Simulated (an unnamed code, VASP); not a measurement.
AgBr in VASP and in the unnamed code

INCAR

```
SYSTEM = AgBr
PREC     = Accurate       ! precision mode
ENCUT    = 500            ! plane-wave cutoff, eV
EDIFF    = 1E-6           ! SCF threshold, eV
ISMEAR   = -1             ! smearing method
SIGMA    = 0.03           ! smearing width, eV
LREAL    = .False.        ! projectors in reciprocal space
LASPH    = .True.         ! aspherical terms in the spheres
NELM     = 120            ! most SCF steps
ALGO     = Normal         ! electronic algorithm
ISIF     = 2              ! what is computed and relaxed
LWAVE    = .False.        ! write WAVECAR
LCHARG   = .False.        ! write CHGCAR
GGA      = PE             ! functional
NBANDS   = 16             ! bands
GGA_COMPAT= .False.
```

KPOINTS

```
regular mesh
0
Gamma
  7 7 7
  0 0 0
```

The input POSCAR:

```
AgBr
1.0
    0.0000000000      2.9240286974      2.9240286974
    2.9240286974      0.0000000000      2.9240286974
    2.9240286974      2.9240286974      0.0000000000
Ag Br
1 1
Direct
    0.5000000000      0.5000000000      0.5000000000
    0.0000000000      0.0000000000      0.0000000000
```

Input for the unnamed code:

```yaml
crystal:
  lattice:
    - [0.0, 2.9240286974, 2.9240286974]
    - [2.9240286974, 0.0, 2.9240286974]
    - [2.9240286974, 2.9240286974, 0.0]
  atoms:
    - { symbol: Ag, position: [0.5, 0.5, 0.5] }
    - { symbol: Br, position: [0.0, 0.0, 0.0] }
kpoints:
  mp_grid: { grid: [7, 7, 7] }
  band_path:
    path:
      - [0.0, 0.0, 0.0]
      - [0.5, 0.0, 0.5]
      - [0.625, 0.25, 0.625]
      - [0.375, 0.375, 0.75]
      - [0.0, 0.0, 0.0]
      - [0.5, 0.5, 0.5]
      - [0.5, 0.25, 0.75]
      - [0.5, 0.0, 0.5]
    npoints: 5
scf:
  occupations: { method: fermi_dirac, width: 0.03 }
hamiltonian:
  xc: pbe
  pseudopotentials: { kind: all_electron, lapw: { basis_error: 0.0005 } }
output:
  forces: true
  stress: true
  eigenvalues: true
```

Change from the starting cell: volume scaled by 1.04.

Alike in both runs: task single point; functional PBE; k mesh 7 × 7 × 7; occupations fermi-dirac, width 0.03 eV; no spin polarisation.

```csv
,VASP,unnamed code
version,VASP 6.6.1,unnamed code
potentials or method,"VASP PAW PBE potentials, release 64 (Ag, Br), cutoff 500 eV","all-electron LAPW, scalar-relativistic"
```

```csv
,VASP,unnamed code,unnamed code less VASP
pressure (GPa),-0.2,-0.1,+0.03
```

The unnamed code ran all-electron here, and VASP with PAW potentials.

Time and hardware:

|  | VASP | unnamed code |
| --- | --- | --- |
| wall time | not given | 4.8 s |
| run on | 1 core | 1 thread |
| processor | Intel Xeon 6975P-C | Intel Xeon 6975P-C (Granite Rapids) |
| launch command | `mpirun -np 1 vasp_std > vasp.out` | `dft run input.yaml --threads 1 --pin off --max-ram 3072MiB --backend cpu --events-out ev --progress --plain --runs-dir out` |

Each time is that of a single run on a shared host, so it is rough. A time includes anything else that the run computed. The unnamed code was a development build. These times show the scale of the cost.
